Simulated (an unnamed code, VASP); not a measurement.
# Bi: VASP beside the unnamed code

Contents of INCAR:

```
PREC     = Accurate       # precision mode
ENCUT    = 520            # plane-wave cutoff, eV
EDIFF    = 1E-6           # SCF threshold, eV
ISMEAR   = 1              # smearing method
SIGMA    = 1.0            # smearing width, eV
LREAL    = False          # projectors in reciprocal space
LASPH    = True           # aspherical terms in the spheres
NELM     = 100            # most SCF steps
ALGO     = Normal         # electronic algorithm
ISIF     = 2              # what is computed and relaxed
LWAVE    = False          # write WAVECAR
LCHARG   = False          # write CHGCAR
GGA      = CA             # functional
NBANDS   = 22             # bands
```

Contents of KPOINTS:

```
regular mesh
0
Gamma
  9 9 9
```

POSCAR

```
Bi
1.0
    2.2451514826      1.2962388128      3.8388382945
   -2.2451514826      1.2962388128      3.8388382945
    0.0000000000     -2.5924776257      3.8388382945
Bi
2
Direct
    0.2371145469      0.2371145469      0.2371145469
    0.7628854531      0.7628854531      0.7628854531
```

Input for the unnamed code:

```yaml
crystal:
  lattice:
    - [2.2451514826, 1.2962388128, 3.8388382945]
    - [-2.2451514826, 1.2962388128, 3.8388382945]
    - [0.0, -2.5924776257, 3.8388382945]
  atoms:
    - { symbol: Bi, position: [0.2371145469, 0.2371145469, 0.2371145469] }
    - { symbol: Bi, position: [0.7628854531, 0.7628854531, 0.7628854531] }
hamiltonian:
  xc: lda
  pseudopotentials:
    kind: paw
    paw:
      Bi: "pseudopotentials/Bi.paw"
basis:
  ecutwfc: 420
  fft_grid_basis: typed
kpoints:
  mp_grid: { grid: [9, 9, 9], shift: [0, 0, 0] }
magnetization:
  spin_polarized: false
scf:
  occupations: { method: methfessel_paxton, width: 1.0 }
  lower_state_search: "off"
output:
  stress: true
```

Alike in both runs: task single point; functional LDA; k mesh 9 × 9 × 9; occupations methfessel-paxton of order 1, width 1 eV; no spin polarisation.

|  | VASP | unnamed code |
| --- | --- | --- |
| version | VASP 6.6.1 | unnamed code |
| potentials or method | VASP PAW LDA potentials, release 64 (Bi_d), cutoff 520 eV | plane waves (420 eV) with PAW, scalar-relativistic |
| valence electrons in the cell | 30 | 30 |

|  | VASP | unnamed code | unnamed code less VASP |
| --- | --- | --- | --- |
| pressure (GPa) | -0.1 | -0.2 | -0.10 |

LDA's correlation is that of Perdew and Zunger in VASP and of Perdew and Wang (1992) in the unnamed code.

Neither program's run includes spin-orbit coupling.

How long it took:

|  | VASP | unnamed code |
| --- | --- | --- |
| wall time | not given | 5.4 s |
| run on | 1 core | 2 threads |
| processor | Intel Xeon 6975P-C (Granite Rapids) | Arm Neoverse N1 |
| launch command | `mpirun -np 1 vasp_std > vasp.out` | `dft run input.yaml --threads 2 --pin off --max-ram 5120MiB --backend cpu --events-out ev --progress --plain --runs-dir out` |

Each time is that of a single run on a host shared with other jobs, which can slow it. A run may also have computed things that aren't shown. The unnamed code was a development build.
